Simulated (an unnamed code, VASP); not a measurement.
# One calculation of KCd2P2, two programs

INCAR

```
SYSTEM = KCd2P2
ALGO     = Normal         ! electronic algorithm
EDIFF    = 1E-6           ! SCF threshold, eV
ENCUT    = 500            ! plane-wave cutoff, eV
GGA      = PE             ! functional
GGA_COMPAT= .False.      
ISIF     = 2              ! what is computed and relaxed
ISMEAR   = 0              ! smearing method
LASPH    = .True.         ! aspherical terms in the spheres
LCHARG   = .True.         ! write CHGCAR
LELF     = .True.         ! ELF
LREAL    = .False.        ! projectors in reciprocal space
LVHAR    = .True.       
LWAVE    = .False.        ! write WAVECAR
NBANDS   = 30             ! bands
NELM     = 120            ! most SCF steps
PREC     = Accurate       ! precision mode
SIGMA    = 0.1            ! smearing width, eV
```

The input KPOINTS:

```
k-points
0
Gamma
  4 4 4
  0 0 0
```

File POSCAR:

```
KCd2P2
1.0
    0.0000000000      2.9913234900      6.5939103100
    2.9587198800      0.0000000000      6.5939103100
    2.9587198800      2.9913234900      0.0000000000
K Cd P
1 2 2
Direct
    0.0000000000      0.0000000000      0.0000000000
    0.3612000000      0.3612000000      0.6388000000
    0.6388000000      0.6388000000      0.3612000000
    0.7500000000      0.7500000000      0.7500000000
    0.2500000000      0.2500000000      0.2500000000
```

Input for the unnamed code:

```yaml
crystal:
  lattice:
    - [0.0, 2.99132349, 6.59391031]
    - [2.95871988, 0.0, 6.59391031]
    - [2.95871988, 2.99132349, 0.0]
  atoms:
    - { symbol: K, position: [0.0, 0.0, 0.0] }
    - { symbol: Cd, position: [0.3612, 0.3612, 0.6388] }
    - { symbol: Cd, position: [0.6388, 0.6388, 0.3612] }
    - { symbol: P, position: [0.75, 0.75, 0.75] }
    - { symbol: P, position: [0.25, 0.25, 0.25] }
basis:
  ecutwfc: 420
kpoints:
  mp_grid: { grid: [4, 4, 4] }
hamiltonian:
  xc: pbe
scf:
  occupations: { method: gaussian, width: 0.1 }
  lower_state_search: "off"
output:
  forces: true
  stress: true
  eigenvalues: true
```

Change from the starting cell: species swapped into the SrFe2As2 type (Fmmm, No. 69).

Alike in both runs: task single point; functional PBE; k mesh 4 × 4 × 4; occupations gaussian, width 0.1 eV; no spin polarisation.

```csv
,VASP,unnamed code
version,VASP 6.6.1,unnamed code
potentials or method,"VASP PAW PBE potentials, release 64 (K_sv, Cd, P)","scalar-relativistic, plane waves, PAW"
plane-wave cutoff (eV),500,420
valence electrons in the cell,43,59
```

The unnamed code gave:

```
gap on the k mesh at the Fermi level (eV)                     : none
pressure (GPa)                                                : 7.2
traceless stress, the component that is largest in VASP (GPa) : -4.48
rms of the force components (eV/Å)                            : 0.722
```

Q: What did VASP give for the same quantities?

A: gap on the k mesh at the Fermi level (eV): none; pressure (GPa): 7.5; traceless stress, the component that is largest in VASP (GPa): -4.50; rms of the force components (eV/Å): 0.744.

Atom by atom the forces differ by 0.023 eV/Å (rms over components). A gap of «none» marks a metal or a gap that the smearing closes. VASP's potentials hold 43 valence electrons a cell and the unnamed code's 59, so a difference there can come from the potentials and not from the codes.

The k mesh is coarse, so the values compare programs but aren't converged.

How long it took:

- unnamed code: 2.5 s of wall time on 1 thread of an Intel Xeon 6975P-C (Granite Rapids), started by `dft run input.yaml --threads 1 --pin off --max-ram 2560MiB --backend cpu --events-out ev --progress --plain --runs-dir out`.

Each run was timed once on a shared host, so it is rough. A time includes anything else that the run computed. The unnamed code was a development build. These times show the scale of the cost.
